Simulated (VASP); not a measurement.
Input of a VASP 6.6.1 run:

The input INCAR:

```
  ALGO = Fast
  EDIFF = 1E-7
  ENCUT = 520
  GGA = PE
  ISIF = 2
  ISMEAR = 0
  LASPH = True
  LCHARG = True
  LELF = True
  LREAL = Auto
  LVHAR = True
  LWAVE = False
  NBANDS = 38
  NELM = 80
  PREC = Accurate
  SIGMA = 0.2
```

File KPOINTS:

```
k-points
0
Gamma
  6 6 6
```

POSCAR

```
SiB2
1.0
    3.1933834381      1.8437007876      4.5404393289
   -3.1933834381      1.8437007876      4.5404393289
    0.0000000000     -3.6874015752      4.5404393289
Si B
5 10
Direct
    0.7324683076      0.7324683076      0.7324683076
    0.3413984166      0.3413984166      0.3413984166
    0.7236435865      0.1862992365      0.7236435865
    0.7236435865      0.7236435865      0.1862992365
    0.1862992365      0.7236435865      0.7236435865
    0.8758670421      0.3327992186      0.8758670421
    0.3327992186      0.8758670421      0.8758670421
    0.8758670421      0.8758670421      0.3327992186
    0.1365937543      0.6610625289      0.1365937543
    0.1365937543      0.1365937543      0.6610625289
    0.6610625289      0.1365937543      0.1365937543
    0.4934548653      0.4934548653      0.4934548653
    0.1808424157      0.1808424157      0.9186238293
    0.9186238293      0.1808424157      0.1808424157
    0.1808424157      0.9186238293      0.1808424157
```

Potentials or basis: VASP PAW PBE potentials, release 64 (Si, B).

Launch:

```bash
$ cat potpaw_PBE.64/Si/POTCAR potpaw_PBE.64/B/POTCAR > POTCAR
$ mpirun -np 1 vasp_std > vasp.out
```

Question: Estimate the band gap on the k mesh.

Answer: Zero (bands 25 and 26 overlap by 1.83 eV).

Question: What does it give for the largest force?

Answer: 0.030 eV/Å.

Question: Predict the pressure.

Answer: 0.0 GPa.

Forces on the atoms (eV/Å):
```
Si   0.000  0.000  0.014
Si   0.000  0.000 -0.001
Si   0.006 -0.004  0.006
Si   0.000  0.007  0.006
Si  -0.006 -0.004  0.006
B   -0.015  0.009 -0.012
B    0.015  0.009 -0.012
B    0.000 -0.018 -0.012
B    0.008 -0.005 -0.009
B    0.000  0.009 -0.009
B   -0.008 -0.005 -0.009
B    0.000  0.000  0.002
B    0.000  0.029  0.010
B   -0.025 -0.014  0.010
B    0.025 -0.014  0.010
```

The PBE single point behind this (15 atoms in its input) took 8.1 min on one MPI rank of virtual AMD Turin. The host was shared with other jobs, which can slow a run.
